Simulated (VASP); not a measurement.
# ZnSe (P1) in VASP: single point with PBEsol

Aim: the single point of ZnSe with PBEsol.

Everything below comes from runs of VASP 6.6.1. Logs are shortened: lines on timing, memory, paths and dates and some standing lists are left out, and cuts for length are marked.

## 1. The cell of the first run

The typed cell holds 16 atoms: a = 7.520 Å, b = 7.520 Å, c = 7.520 Å, α = 60.00°, β = 60.00°, γ = 60.00°.

## 2. Single point, PBEsol

File INCAR:

```
SYSTEM = ZnSe
PREC = Accurate
ENCUT = 520
EDIFF = 1E-7
ISMEAR = -1
SIGMA = 0.02
LREAL = Auto
LASPH = .True.
NELM = 80
ALGO = Normal
ISIF = 2
LWAVE = .False.
LCHARG = .False.
GGA = PS
NBANDS = 86
```

File KPOINTS:

```
Automatic mesh
0
Gamma
  2 2 2
  0 0 0
```

File POSCAR:

```
ZnSe
1.0
    0.0000000000      5.3175155810      5.3175155810
    5.3175155810      0.0000000000      5.3175155810
    5.3175155810      5.3175155810      0.0000000000
Zn Se
8 8
Direct
    0.0098188711     -0.0107292586     -0.0039640692
    0.0026396726      0.0058575287      0.5021934509
   -0.0042963673      0.5212541379     -0.0183664718
    0.0050021480      0.4977937459      0.5067035458
    0.4909714810      0.0163464495     -0.0015718807
    0.4805010838     -0.0079760932      0.5238576094
    0.5168542448      0.4833075636      0.0114180201
    0.4956097373      0.4968221456      0.5033915668
    0.2431798234      0.2595696202      0.2249485651
    0.2511742523      0.2434249567      0.7398567884
    0.2420652992      0.7445362293      0.2552690217
    0.2658322253      0.7364110063      0.7466629744
    0.7415156458      0.2460857858      0.2725208752
    0.7575297032      0.2579212001      0.7481911316
    0.7423919949      0.7721895568      0.2341019939
    0.7561644980      0.7449675398      0.7591610102
```

Potentials or basis: VASP PAW PBE potentials, release 64 (Zn, Se).

Run with:

```console
cat potpaw_PBE.64/Zn/POTCAR potpaw_PBE.64/Se/POTCAR > POTCAR
mpirun -np 1 vasp_std > vasp.out
```

OUTCAR:

```text
SYSTEM = ZnSe
   PREC = Accurate
   ENCUT = 520
   EDIFF = 1E-7
   ISMEAR = -1
   LREAL = Auto
   LASPH = .True.
   NELM = 80
   ISIF = 2
   GGA = PS

 ion  position               nearest neighbor table
   1  0.010  0.989  0.996-  15 2.58  11 2.62  10 2.64  14 2.66  12 2.67  13 2.84
   2  0.003  0.006  0.502-  13 2.61   9 2.64  14 2.65  16 2.70  12 2.70  11 2.71
   3  0.996  0.521  0.982-  16 2.46  12 2.59   9 2.61  15 2.68  10 2.77  13 2.82
   4  0.005  0.498  0.507-  10 2.55  11 2.57  14 2.59  16 2.66   9 2.77  15 2.85
   5  0.491  0.016  0.998-   9 2.50  15 2.59  10 2.66  14 2.70  16 2.72  11 2.77
   6  0.481  0.992  0.524-  10 2.49  12 2.51  16 2.72  15 2.72  13 2.74   9 2.86
[... 8 lines left out ...]
  15  0.742  0.772  0.234-   1 2.58   5 2.59   3 2.68   6 2.72   8 2.78   4 2.85
  16  0.756  0.745  0.759-   3 2.46   4 2.66   7 2.67   2 2.70   5 2.72   6 2.72

  LATTYP: Found a face centered cubic cell.
 ALAT       =    10.6350311620

  Lattice vectors:

 A1 = (   0.0000000000,   5.3175155810,   5.3175155810)
 A2 = (   5.3175155810,   0.0000000000,   5.3175155810)
 A3 = (   5.3175155810,   5.3175155810,   0.0000000000)

Analysis of symmetry for initial positions (statically):
=====================================================================
 Subroutine PRICEL returns:
 Original cell was already a primitive cell.

 Routine SETGRP: Setting up the symmetry group for a
 face centered cubic supercell.

 Subroutine GETGRP returns: Found  1 space group operations
 (whereof  1 operations were pure point group operations)
 out of a pool of 48 trial point group operations.

The static configuration has the point symmetry C_1 .

Analysis of symmetry for dynamics (positions and initial velocities):
=====================================================================
 Subroutine PRICEL returns:
 Original cell was already a primitive cell.

 Routine SETGRP: Setting up the symmetry group for a
 face centered cubic supercell.

 Subroutine GETGRP returns: Found  1 space group operations
 (whereof  1 operations were pure point group operations)
 out of a pool of 48 trial point group operations.

The dynamic configuration has the point symmetry C_1 .

 Subroutine INISYM returns: Found  1 space group operations
 (whereof  1 operations are pure point group operations),
 and found     1 'primitive' translations

----------------------------------------------------------------------------------------

                                     Primitive cell

  volume of cell :     300.7158

  direct lattice vectors                    reciprocal lattice vectors
     0.000000000  5.317515581  5.317515581    -0.094028874  0.094028874  0.094028874
     5.317515581  0.000000000  5.317515581     0.094028874 -0.094028874  0.094028874
     5.317515581  5.317515581  0.000000000     0.094028874  0.094028874 -0.094028874

  length of vectors
     7.520102653  7.520102653  7.520102653     0.162862786  0.162862786  0.162862786

  position of ions in fractional coordinates (direct lattice)
     0.009818871  0.989270741  0.996035931
     0.002639673  0.005857529  0.502193451
     0.995703633  0.521254138  0.981633528
     0.005002148  0.497793746  0.506703546
     0.490971481  0.016346449  0.998428119
     0.480501084  0.992023907  0.523857609
[... 8 lines left out ...]
     0.742391995  0.772189557  0.234101994
     0.756164498  0.744967540  0.759161010

  ion indices of the primitive-cell ions
   primitive index   ion index
                 1           1
                 2           2
                 3           3
                 4           4
                 5           5
                 6           6
[... 8 lines left out ...]
                15          15
                16          16

----------------------------------------------------------------------------------------

 KPOINTS: Automatic mesh

Automatic generation of k-mesh.
 Grid dimensions read from file:
 generate k-points for:    2    2    2

 Generating k-lattice:

  Cartesian coordinates                     Fractional coordinates (reciprocal lattice)
    -0.047014437  0.047014437  0.047014437     0.500000000  0.000000000  0.000000000
     0.047014437 -0.047014437  0.047014437     0.000000000  0.500000000  0.000000000
     0.047014437  0.047014437 -0.047014437     0.000000000  0.000000000  0.500000000

  Length of vectors
     0.081431393  0.081431393  0.081431393

  Shift w.r.t. Gamma in fractional coordinates (k-lattice)
     0.000000000  0.000000000  0.000000000

 Subroutine IBZKPT returns following result:
 ===========================================

 Found      8 irreducible k-points:

 Following reciprocal coordinates:
            Coordinates               Weight
  0.000000  0.000000  0.000000      1.000000
  0.500000  0.000000  0.000000      1.000000
  0.000000  0.500000  0.000000      1.000000
  0.000000  0.000000  0.500000      1.000000
  0.500000  0.500000  0.500000      1.000000
  0.500000  0.500000  0.000000      1.000000
  0.000000  0.500000  0.500000      1.000000
  0.500000  0.000000  0.500000      1.000000
   k-points           NKPTS =      8   k-points in BZ     NKDIM =      8   number of bands    NBANDS=     86
   number of dos      NEDOS =    301   number of ions     NIONS =     16
   total plane-waves  NPLWV = 175616
   dimension x,y,z NGX =    56 NGY =   56 NGZ =   56
   dimension x,y,z NGXF=   112 NGYF=  112 NGZF=  112
   ions per type =               8   8
   NGX,Y,Z   is equivalent  to a cutoff of  12.38, 12.38, 12.38 a.u.
   NGXF,Y,Z  is equivalent  to a cutoff of  24.76, 24.76, 24.76 a.u.
 SYSTEM =  ZnSe
   PREC   = accura    normal or accurate (medium, high low for compatibility)
   ISTART =      0    job   : 0-new  1-cont  2-samecut
   ICHARG =      2    charge: 1-file 2-atom 10-const
   ISPIN  =      1    spin polarized calculation?
   LNONCOLLINEAR =      F non collinear calculations
   LSORBIT =      F    spin-orbit coupling
   LASPH  =      T    aspherical Exc in radial PAW
   ENCUT  =  520.0 eV  38.22 Ry    6.18 a.u.  13.98 13.98 13.98*2*pi/ulx,y,z
   NELM   =     80;   NELMIN=  2; NELMDL= -5     # of ELM steps
   EDIFF  = 0.1E-06   stopping-criterion for ELM
   LREAL  =      T    real-space projection
   EDIFFG = 0.1E-05   stopping-criterion for IOM
   NSW    =      0    number of steps for IOM
   IBRION =     -1    ionic relax: 0-MD 1-quasi-New 2-CG
   NFREE  =      0    steps in history (QN), initial steepest desc. (CG)
   ISIF   =      2    stress and relaxation
   ISYM   =      2    0-nonsym 1-usesym 2-fastsym
   POTIM  = 0.5000    time-step for ionic-motion
   TEBEG  =    0.0;   TEEND  =   0.0 temperature during run
   PSTRESS=    0.0 pullay stress
   NELECT =     144.0000    total number of electrons
   NUPDOWN=      -1.0000    fix difference up-down
   EMIN   =  10.00;   EMAX   =-10.00  energy-range for DOS
   EFERMI =   0.00;   METHOD = LEGACY
   ISMEAR =    -1;   SIGMA  =   0.02  broadening in eV -4-tet -1-fermi 0-gaus
   EFERMI_NEDOS =   21; number of points for ismear=-14 and -15
   IALGO  =     38    algorithm
   IMIX   =      4    mixing-type and parameters
     AMIX     =   0.40;   BMIX     =  1.00
     AMIX_MAG =   1.60;   BMIX_MAG =  1.00
  volume/ion in A,a.u.               =      18.79       126.83
  Fermi-wavevector in a.u.,A,eV,Ry     =   1.280787  2.420336 22.319204  1.640415
  Thomas-Fermi vector in A             =   2.413195
   LORBIT       =      0    0 simple, 1 ext, 2 COOP (PROOUT), +10 PAW based schemes
   GGA     = PS    functional components
   LHFCALC =     F    Hartree Fock is set to
   AEXX    =    0.0000 exact exchange contribution
   IVDW    =     0    specifies the selected vdW correction
   LEPSILON=     F    determine dielectric tensor
   LRPA    =     F    only Hartree local field effects (RPA)
 non-spin polarized calculation
  energy-cutoff  :      520.00
  volume of cell :      300.72
 maximum number of plane-waves:      8144
 NGX is ok and might be reduce to    56
   NGX = 27   NGY = 27   NGZ = 27

 number of electron     143.9999994 magnetization

 Free energy of the ion-electron system (eV)
  ---------------------------------------------------
  ext. energy  EPLUGINS =         0.00000000
  ---------------------------------------------------
  free energy    TOTEN  =       -49.02181197 eV

  energy without entropy =      -49.01332650  energy(sigma->0) =      -49.01756923

 E-fermi :   3.2304     XC(G=0): -10.6922

 val. band max:        3.1897159676   @ k =   0.0000   0.0000   0.0000
 cond. band min:       3.2490866231   @ k =   0.0000   0.0000   0.0000
 fundamental gap:      0.0593706555
 Fermi energy:         3.2304094129

 k-point     1 :       0.0000    0.0000    0.0000
  band No.  band energies     occupation
      1     -10.7715      2.00000
      2      -9.4000      2.00000
      3      -9.3455      2.00000
      4      -9.2937      2.00000
      5      -9.2566      2.00000
      6      -9.0888      2.00000
[... 76 lines left out ...]
     83       8.0182      0.00000
     84       8.1381      0.00000

 k-point     2 :       0.5000    0.0000    0.0000
  band No.  band energies     occupation
      1     -10.2377      2.00000
      2     -10.0810      2.00000
      3      -9.4135      2.00000
      4      -9.2802      2.00000
      5      -9.2211      2.00000
      6      -9.1690      2.00000
[... 511 lines left out ...]
     83       8.9390      0.00000
     84       8.9697      0.00000

 k-point     8 :       0.5000    0.0000    0.5000
  band No.  band energies     occupation
      1     -10.0571      2.00000
      2      -9.9726      2.00000
      3      -9.5008      2.00000
      4      -9.4313      2.00000
      5      -9.4000      2.00000
      6      -9.3658      2.00000
[... 76 lines left out ...]
     83       8.9208      0.00000
     84       8.9583      0.00000
 [bands above 84 left out]

------------------------ aborting loop because EDIFF is reached ----------------------------------------

  FORCE on cell =-STRESS in cart. coord.  units (eV):
  Direction    XX          YY          ZZ          XY          YZ          ZX
  --------------------------------------------------------------------------------------
  -------------------------------------------------------------------------------------
  Total       -0.2882536     -0.1609475     -0.9019228      0.2528806     -0.1430098      0.0210026
  in kB       -1.5357798     -0.8575084     -4.8053348      1.3473170     -0.7619386      0.1118991
  external PRESSURE =      -2.3995410 kB  Pullay stress =       0.0000000 kB

 VOLUME and BASIS-vectors are now :
 -----------------------------------------------------------------------------
  energy-cutoff  :      520.00
  volume of cell :      300.72
      direct lattice vectors                 reciprocal lattice vectors
     0.000000000  5.317515581  5.317515581    -0.094028874  0.094028874  0.094028874
     5.317515581  0.000000000  5.317515581     0.094028874 -0.094028874  0.094028874
     5.317515581  5.317515581  0.000000000     0.094028874  0.094028874 -0.094028874

 POSITION                                       TOTAL-FORCE (eV/Angst)
 -----------------------------------------------------------------------------------
     10.55690      5.34865      5.31267         0.205933     -0.013677     -0.108411
      2.70157      2.68446      0.04518        -0.111150      0.031242     -0.018910
      7.99163     10.51452      8.06645         0.225747      0.475683     -0.361122
      5.34143      2.72100      2.67362         0.048120     -0.339040      0.013206
      5.39608      7.91991      2.69767        -0.222535      0.188056     -0.037864
      8.06072      5.34069      7.83017        -0.458752     -0.080359      0.515854
[... 8 lines left out ...]
      5.35097      5.19252      8.05381         0.278969      0.074700      0.046902
      7.99823      8.05777      7.98229         0.116471     -0.054791      0.009641
 -----------------------------------------------------------------------------------
    total drift:                               -0.003606     -0.015362     -0.007019

  FREE ENERGIE OF THE ION-ELECTRON SYSTEM (eV)
  ---------------------------------------------------
  free  energy   TOTEN  =       -49.0218119658 eV

  energy  without entropy=      -49.0133265014  energy(sigma->0) =      -49.01756923
```

Run time: 8.9 min. Hardware: 1 thread of Intel Xeon Platinum 8259CL at 2.50GHz (Skylake/Cascade Lake), shared host; peak memory 0.49 GiB.

Results:

- Free energy: -49.0218 eV
- Pressure: -0.2 GPa
- Largest force: 0.695 eV/Å
- Band gap on the k mesh: 0.06 eV

Forces on the atoms (eV/Å):
```
Zn   0.206 -0.014 -0.108
Zn  -0.111  0.031 -0.019
Zn   0.226  0.476 -0.361
Zn   0.048 -0.339  0.013
Zn  -0.223  0.188 -0.038
Zn  -0.459 -0.080  0.516
Zn   0.153 -0.049 -0.013
Zn  -0.146  0.058  0.194
Se   0.196 -0.261 -0.066
Se   0.033  0.355 -0.319
Se  -0.088 -0.117 -0.162
Se  -0.177 -0.213  0.182
Se   0.105 -0.109 -0.158
Se  -0.159  0.054  0.281
Se   0.279  0.075  0.047
Se   0.116 -0.055  0.010
```

Stress tensor (GPa, compression positive):
```
-0.15  0.13  0.01
 0.13 -0.09 -0.08
 0.01 -0.08 -0.48
```

Levels at points of the mesh, in eV from the valence-band top:
```
           k point  band 70  band 71  band 72  band 73  band 74  band 75
(0.00, 0.00, 0.00)    -0.02    -0.01     0.00     0.06     0.15     0.23
(0.50, 0.00, 0.00)    -0.35    -0.16    -0.10     1.59     1.62     1.68
(0.00, 0.50, 0.00)    -0.28    -0.23    -0.17     1.63     1.66     1.72
(0.00, 0.00, 0.50)    -0.35    -0.14    -0.10     1.56     1.64     1.67
(0.50, 0.50, 0.50)    -0.31    -0.18    -0.08     1.60     1.68     1.72
(0.50, 0.50, 0.00)    -0.21    -0.20    -0.08     2.17     2.25     3.10
(0.00, 0.50, 0.50)    -0.22    -0.18    -0.12     2.21     2.21     3.08
(0.50, 0.00, 0.50)    -0.21    -0.19    -0.16     2.20     2.23     3.11
```

Caveat: the k points lie up to 0.51 Å⁻¹ apart; the PAW data sets were made with another functional, which shifts forces and pressure a little.
